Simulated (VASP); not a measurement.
# B2As3 (R32) in VASP: single point with PBE

Aim: the single point of B2As3 with PBE.

All numbers are computed with VASP 6.6.1; they aren't measurements. Logs are shortened: lines on timing, memory, paths and dates and some standing lists are left out, and cuts for length are marked.

## (1) The cell of the first run

Symmetry: R32, No. 155, trigonal system. The conventional cell has a = 6.094 Å, b = 6.094 Å, c = 8.014 Å, α = 90.00°, β = 90.00°, γ = 120.00°. B (site symmetry 3) has 1 B at 1.76 Å and 3 As at 2.08 Å within 2.3 Å. Within 2.8 Å of As (site symmetry 2) lie 2 B at 2.08 Å and 2 As at 2.67 Å.

The cell was generated, and may not be a known phase.

## (2) Single point, PBE

The input, INCAR:

```
SYSTEM = B2As3
ALGO = Normal ; EDIFF = 1E-6
ENCUT = 500 ; GGA = PE
GGA_COMPAT = .FALSE. ; ISIF = 2
ISMEAR = 0 ; LASPH = .TRUE.
LCHARG = .FALSE. ; LREAL = .FALSE.
LWAVE = .FALSE. ; NBANDS = 18
NELM = 120 ; PREC = Accurate
SIGMA = 0.1
```

The input, KPOINTS:

```
k-points
0
G
  6 6 6
  0 0 0
```

The input, POSCAR:

```
B2As3
1.0
    3.0468942387      1.7591252089      2.6714761842
   -3.0468942387      1.7591252089      2.6714761842
    0.0000000000     -3.5182504179      2.6714761842
B As
2 3
Direct
    0.1096023290      0.1096023290      0.1096023290
    0.8903976710      0.8903976710      0.8903976710
    0.5000000000      0.1659540245      0.8340459755
    0.8340459755      0.5000000000      0.1659540245
    0.1659540245      0.8340459755      0.5000000000
```

Potentials or basis: VASP PAW PBE potentials, release 64 (B, As).

Run with:

```console
$ cat potpaw_PBE.64/B/POTCAR potpaw_PBE.64/As/POTCAR > POTCAR
$ mpirun -np 1 vasp_std > vasp.out
```

OUTCAR:

```text
SYSTEM = B2As3
   EDIFF = 1E-6
   ENCUT = 500
   GGA = PE
   ISIF = 2
   ISMEAR = 0
   LASPH = .TRUE.
   LREAL = .FALSE.
   NELM = 120
   PREC = Accurate

 ion  position               nearest neighbor table
   1  0.110  0.110  0.110-   2 1.76   4 2.08   3 2.08   5 2.08
   2  0.890  0.890  0.890-   1 1.76   3 2.08   4 2.08   5 2.08
   3  0.500  0.166  0.834-   2 2.08   1 2.08   4 2.67   5 2.67
   4  0.834  0.500  0.166-   1 2.08   2 2.08   3 2.67   5 2.67
   5  0.166  0.834  0.500-   1 2.08   2 2.08   3 2.67   4 2.67

  LATTYP: Found a trigonal (rhomboedric) cell.
 ALAT       =     4.4175639220
 COS(alpha) =     0.0485651174

  Lattice vectors:

 A1 = (   3.0468942387,   1.7591252089,   2.6714761842)
 A2 = (  -3.0468942387,   1.7591252089,   2.6714761842)
 A3 = (   0.0000000000,  -3.5182504179,   2.6714761842)

Analysis of symmetry for initial positions (statically):
=====================================================================
 Subroutine PRICEL returns:
 Original cell was already a primitive cell.

 Routine SETGRP: Setting up the symmetry group for a
 trigonal (rhombohedral) supercell.

 Subroutine GETGRP returns: Found  6 space group operations
 (whereof  6 operations were pure point group operations)
 out of a pool of 12 trial point group operations.

The static configuration has the point symmetry D_3 .

Analysis of symmetry for dynamics (positions and initial velocities):
=====================================================================
 Subroutine PRICEL returns:
 Original cell was already a primitive cell.

 Routine SETGRP: Setting up the symmetry group for a
 trigonal (rhombohedral) supercell.

 Subroutine GETGRP returns: Found  6 space group operations
 (whereof  6 operations were pure point group operations)
 out of a pool of 12 trial point group operations.

The dynamic configuration has the point symmetry D_3 .

 Subroutine INISYM returns: Found  6 space group operations
 (whereof  6 operations are pure point group operations),
 and found     1 'primitive' translations

----------------------------------------------------------------------------------------

                                     Primitive cell

  volume of cell :      85.9126

  direct lattice vectors                    reciprocal lattice vectors
     3.046894239  1.759125209  2.671476184     0.164101528  0.094744061  0.124774960
    -3.046894239  1.759125209  2.671476184    -0.164101528  0.094744061  0.124774960
     0.000000000 -3.518250418  2.671476184     0.000000000 -0.189488123  0.124774960

  length of vectors
     4.417563922  4.417563922  4.417563922     0.226880011  0.226880011  0.226880011

  position of ions in fractional coordinates (direct lattice)
     0.109602329  0.109602329  0.109602329
     0.890397671  0.890397671  0.890397671
     0.500000000  0.165954025  0.834045975
     0.834045975  0.500000000  0.165954025
     0.165954025  0.834045975  0.500000000

  ion indices of the primitive-cell ions
   primitive index   ion index
                 1           1
                 2           2
                 3           3
                 4           4
                 5           5

----------------------------------------------------------------------------------------

 KPOINTS: k-points

Automatic generation of k-mesh.
 Grid dimensions read from file:
 generate k-points for:    6    6    6

 Generating k-lattice:

  Cartesian coordinates                     Fractional coordinates (reciprocal lattice)
     0.027350255  0.015790677  0.020795827     0.166666667  0.000000000  0.000000000
    -0.027350255  0.015790677  0.020795827     0.000000000  0.166666667  0.000000000
     0.000000000 -0.031581354  0.020795827     0.000000000  0.000000000  0.166666667

  Length of vectors
     0.037813335  0.037813335  0.037813335

  Shift w.r.t. Gamma in fractional coordinates (k-lattice)
     0.000000000  0.000000000  0.000000000

 Subroutine IBZKPT returns following result:
 ===========================================

 Found     32 irreducible k-points:

 Following reciprocal coordinates:
            Coordinates               Weight
  0.000000  0.000000  0.000000      1.000000
  0.166667  0.000000 -0.000000      6.000000
  0.333333  0.000000  0.000000      6.000000
  0.500000  0.000000 -0.000000      3.000000
  0.166667  0.166667 -0.000000      6.000000
  0.333333  0.166667  0.000000     12.000000
[... 16 lines left out ...]
  0.500000  0.500000  0.166667      6.000000
 -0.333333  0.500000  0.166667     12.000000
 [... further k-points ...]
   k-points           NKPTS =     32   k-points in BZ     NKDIM =     32   number of bands    NBANDS=     18
   number of dos      NEDOS =    301   number of ions     NIONS =      5
   total plane-waves  NPLWV =  32768
   dimension x,y,z NGX =    32 NGY =   32 NGZ =   32
   dimension x,y,z NGXF=    64 NGYF=   64 NGZF=   64
   ions per type =               2   3
   NGX,Y,Z   is equivalent  to a cutoff of  12.04, 12.04, 12.04 a.u.
   NGXF,Y,Z  is equivalent  to a cutoff of  24.09, 24.09, 24.09 a.u.
 SYSTEM =  B2As3
   PREC   = accura    normal or accurate (medium, high low for compatibility)
   ISTART =      0    job   : 0-new  1-cont  2-samecut
   ICHARG =      2    charge: 1-file 2-atom 10-const
   ISPIN  =      1    spin polarized calculation?
   LNONCOLLINEAR =      F non collinear calculations
   LSORBIT =      F    spin-orbit coupling
   LASPH  =      T    aspherical Exc in radial PAW
   ENCUT  =  500.0 eV  36.75 Ry    6.06 a.u.   8.05  8.05  8.05*2*pi/ulx,y,z
   NELM   =    120;   NELMIN=  2; NELMDL= -5     # of ELM steps
   EDIFF  = 0.1E-05   stopping-criterion for ELM
   LREAL  =      F    real-space projection
   EDIFFG = 0.1E-04   stopping-criterion for IOM
   NSW    =      0    number of steps for IOM
   IBRION =     -1    ionic relax: 0-MD 1-quasi-New 2-CG
   NFREE  =      0    steps in history (QN), initial steepest desc. (CG)
   ISIF   =      2    stress and relaxation
   ISYM   =      2    0-nonsym 1-usesym 2-fastsym
   POTIM  = 0.5000    time-step for ionic-motion
   TEBEG  =    0.0;   TEEND  =   0.0 temperature during run
   PSTRESS=    0.0 pullay stress
   NELECT =      21.0000    total number of electrons
   NUPDOWN=      -1.0000    fix difference up-down
   EMIN   =  10.00;   EMAX   =-10.00  energy-range for DOS
   EFERMI =   0.00;   METHOD = LEGACY
   ISMEAR =     0;   SIGMA  =   0.10  broadening in eV -4-tet -1-fermi 0-gaus
   EFERMI_NEDOS =   21; number of points for ismear=-14 and -15
   IALGO  =     38    algorithm
   IMIX   =      4    mixing-type and parameters
     AMIX     =   0.40;   BMIX     =  1.00
     AMIX_MAG =   1.60;   BMIX_MAG =  1.00
  volume/ion in A,a.u.               =      17.18       115.95
  Fermi-wavevector in a.u.,A,eV,Ry     =   1.023597  1.934318 14.255517  1.047751
  Thomas-Fermi vector in A             =   2.157339
   LORBIT       =      0    0 simple, 1 ext, 2 COOP (PROOUT), +10 PAW based schemes
   GGA     = PE    functional components
   LHFCALC =     F    Hartree Fock is set to
   AEXX    =    0.0000 exact exchange contribution
   IVDW    =     0    specifies the selected vdW correction
   LEPSILON=     F    determine dielectric tensor
   LRPA    =     F    only Hartree local field effects (RPA)
 non-spin polarized calculation
 Gauss-broadening in eV      SIGMA  =   0.10
  energy-cutoff  :      500.00
  volume of cell :       85.91
 maximum number of plane-waves:      2202
   NGX = 17   NGY = 17   NGZ = 17

 number of electron      21.0000000 magnetization

 Free energy of the ion-electron system (eV)
  ---------------------------------------------------
  ext. energy  EPLUGINS =         0.00000000
  ---------------------------------------------------
  free energy    TOTEN  =       -25.34091266 eV

  energy without entropy =      -25.32891618  energy(sigma->0) =      -25.33491442

 E-fermi :   3.8777     XC(G=0):  -9.8392

 val. band max:        3.8539235420   @ k =   0.0000   0.0000   0.0000
 cond. band min:       3.8870235160   @ k =  -0.3333   0.3333   0.3333
 fundamental gap:      0.0330999740
 Fermi energy:         3.8777201403

 k-point     1 :       0.0000    0.0000    0.0000
  band No.  band energies     occupation
      1     -10.0612      2.00000
      2      -5.6952      2.00000
      3      -5.6952      2.00000
      4      -2.0141      2.00000
      5      -1.5270      2.00000
      6      -0.1677      2.00000
[... 10 lines left out ...]
     17      10.7876      0.00000
     18      10.7876      0.00000

 k-point     2 :       0.1667    0.0000   -0.0000
  band No.  band energies     occupation
      1      -9.9010      2.00000
      2      -6.4590      2.00000
      3      -5.1835      2.00000
      4      -2.3155      2.00000
      5      -1.3479      2.00000
      6      -0.3922      2.00000
[... 10 lines left out ...]
     17      10.4205      0.00000
     18      11.0042      0.00000

 k-point     3 :       0.3333    0.0000    0.0000
  band No.  band energies     occupation
      1      -9.4498      2.00000
      2      -7.4214      2.00000
      3      -4.8099      2.00000
      4      -2.4302      2.00000
      5      -1.2932      2.00000
      6      -0.3065      2.00000
[... 10 lines left out ...]
     17      10.1912      0.00000
     18      10.6403      0.00000

 k-point     4 :       0.5000    0.0000   -0.0000
  band No.  band energies     occupation
      1      -9.0110      2.00000
      2      -8.0646      2.00000
      3      -4.6450      2.00000
      4      -2.4027      2.00000
      5      -1.3110      2.00000
      6      -0.3056      2.00000
[... 10 lines left out ...]
     17       9.2184      0.00000
     18      10.4233      0.00000

 k-point     5 :       0.1667    0.1667   -0.0000
  band No.  band energies     occupation
      1      -9.7353      2.00000
      2      -6.8904      2.00000
      3      -4.7197      2.00000
      4      -2.9630      2.00000
      5      -1.0374      2.00000
      6      -0.3304      2.00000
[... 10 lines left out ...]
     17      10.2199      0.00000
     18      11.1933      0.00000

 k-point     6 :       0.3333    0.1667    0.0000
  band No.  band energies     occupation
      1      -9.2763      2.00000
      2      -7.5353      2.00000
      3      -4.7522      2.00000
      4      -3.1172      2.00000
      5      -1.1387      2.00000
      6       0.1098      2.00000
[... 10 lines left out ...]
     17      10.2653      0.00000
     18      11.2417      0.00000

 k-point     7 :       0.5000    0.1667    0.0000
  band No.  band energies     occupation
      1      -8.8633      2.00000
      2      -7.9668      2.00000
      3      -5.1395      2.00000
      4      -2.7490      2.00000
      5      -1.2167      2.00000
      6       0.0939      2.00000
[... 10 lines left out ...]
     17       9.8845      0.00000
     18      11.3260      0.00000

 k-point     8 :      -0.3333    0.1667   -0.0000
  band No.  band energies     occupation
      1      -9.3150      2.00000
      2      -7.1865      2.00000
      3      -5.6394      2.00000
      4      -2.3009      2.00000
      5      -1.4781      2.00000
      6       0.5727      2.00000
[... 10 lines left out ...]
     17      10.2741      0.00000
     18      11.2423      0.00000
[... 229 lines left out ...]
     17      10.6168      0.00000
     18      11.5741      0.00000

 k-point    20 :       0.5000    0.3333    0.1667
  band No.  band energies     occupation
      1      -8.3470      2.00000
      2      -7.5858      2.00000
      3      -6.2234      2.00000
      4      -3.7119      2.00000
      5      -1.2452      2.00000
      6       0.2174      2.00000
[... 10 lines left out ...]
     17      11.1159      0.00000
     18      11.6021      0.00000

 k-point    21 :      -0.3333    0.3333    0.1667
  band No.  band energies     occupation
      1      -8.7687      2.00000
      2      -6.8668      2.00000
      3      -6.5991      2.00000
      4      -3.4731      2.00000
      5      -1.1228      2.00000
      6      -0.0165      2.00000
[... 10 lines left out ...]
     17      10.9533      0.00000
     18      11.6507      0.00000

 k-point    22 :      -0.1667    0.3333    0.1667
  band No.  band energies     occupation
      1      -9.1465      2.00000
      2      -7.2987      2.00000
      3      -5.4886      2.00000
      4      -3.3099      2.00000
      5      -0.8188      2.00000
      6      -0.1693      2.00000
[... 10 lines left out ...]
     17      10.4495      0.00000
     18      11.5742      0.00000

 k-point    23 :       0.5000    0.5000    0.1667
  band No.  band energies     occupation
      1      -8.0780      2.00000
      2      -7.1068      2.00000
      3      -7.0143      2.00000
      4      -3.9356      2.00000
      5      -1.4568      2.00000
      6       0.0104      2.00000
[... 10 lines left out ...]
     17      10.7732      0.00000
     18      11.7258      0.00000

 k-point    24 :      -0.3333    0.5000    0.1667
  band No.  band energies     occupation
      1      -8.3206      2.00000
      2      -7.6276      2.00000
      3      -6.1347      2.00000
      4      -3.8370      2.00000
      5      -1.3800      2.00000
      6      -0.3019      2.00000
[... 10 lines left out ...]
     17      10.7782      0.00000
     18      11.7426      0.00000

 [... further k-points ...]

------------------------ aborting loop because EDIFF is reached ----------------------------------------

  FORCE on cell =-STRESS in cart. coord.  units (eV):
  Direction    XX          YY          ZZ          XY          YZ          ZX
  --------------------------------------------------------------------------------------
  -------------------------------------------------------------------------------------
  Total        0.1959791      0.1959791      0.9084902      0.0000000     -0.0000000      0.0000000
  in kB        3.6548000      3.6548000     16.9423689      0.0000000     -0.0000000      0.0000000
  external PRESSURE =       8.0839897 kB  Pullay stress =       0.0000000 kB

 VOLUME and BASIS-vectors are now :
 -----------------------------------------------------------------------------
  energy-cutoff  :      500.00
  volume of cell :       85.91
      direct lattice vectors                 reciprocal lattice vectors
     3.046894239  1.759125209  2.671476184     0.164101528  0.094744061  0.124774960
    -3.046894239  1.759125209  2.671476184    -0.164101528  0.094744061  0.124774960
     0.000000000 -3.518250418  2.671476184     0.000000000 -0.189488123  0.124774960

 POSITION                                       TOTAL-FORCE (eV/Angst)
 -----------------------------------------------------------------------------------
      0.00000     -0.00000      0.87840         0.000000     -0.000000      0.041528
      0.00000     -0.00000      7.13603         0.000000      0.000000     -0.041528
      1.01780     -1.76289      4.00721        -0.035031      0.060676     -0.000000
      1.01780      1.76289      4.00721        -0.035031     -0.060676     -0.000000
     -2.03561     -0.00000      4.00721         0.070063      0.000000     -0.000000
 -----------------------------------------------------------------------------------
    total drift:                                0.000000      0.000000     -0.000000

  FREE ENERGIE OF THE ION-ELECTRON SYSTEM (eV)
  ---------------------------------------------------
  free  energy   TOTEN  =       -25.3409126629 eV

  energy  without entropy=      -25.3289161755  energy(sigma->0) =      -25.33491442
```

Run time: 37 s. Hardware: 1 thread of Intel Xeon 8481C, shared host; peak memory 0.2 GiB.

What came out:

```yaml
Free_energy: -25.3409 eV
Pressure: 0.8 GPa
Largest_force: 0.070 eV/Å
Band_gap_on_the_k_mesh: zero (an odd number of electrons rules out a gap without spin polarisation)
```

Forces on the atoms (eV/Å):
```
B    0.000  0.000  0.042
B    0.000  0.000 -0.042
As  -0.035  0.061  0.000
As  -0.035 -0.061  0.000
As   0.070  0.000  0.000
```

Levels at points of the mesh, in eV from the Fermi level:
| k point | band 7 | band 8 | band 9 | band 10 | band 11 | band 12 | band 13 | band 14 | band 15 | band 16 |
| --- | --- | --- | --- | --- | --- | --- | --- | --- | --- | --- |
| (0.00, 0.00, 0.00) | -4.05 | -0.97 | -0.97 | -0.66 | -0.02 | -0.02 | 3.58 | 3.82 | 3.82 | 4.97 |
| (0.50, 0.00, 0.00) | -3.22 | -2.27 | -1.66 | -1.40 | -0.08 | 2.52 | 3.16 | 4.88 | 5.10 | 5.27 |
| (0.50, 0.50, 0.00) | -2.60 | -2.03 | -1.79 | -0.39 | -0.12 | 0.94 | 2.94 | 5.15 | 5.87 | 6.15 |
| (0.50, 0.50, 0.50) | -4.58 | -3.50 | 0.79 | 1.26 | 1.26 | 3.84 | 3.84 | 5.85 | 5.93 | 5.93 |

Caveat: an odd number of electrons without spin polarisation forces a metal; a magnetic or distorted state may lie lower.

The gap in the log of VASP goes by the Fermi energy; the results here count the filled bands.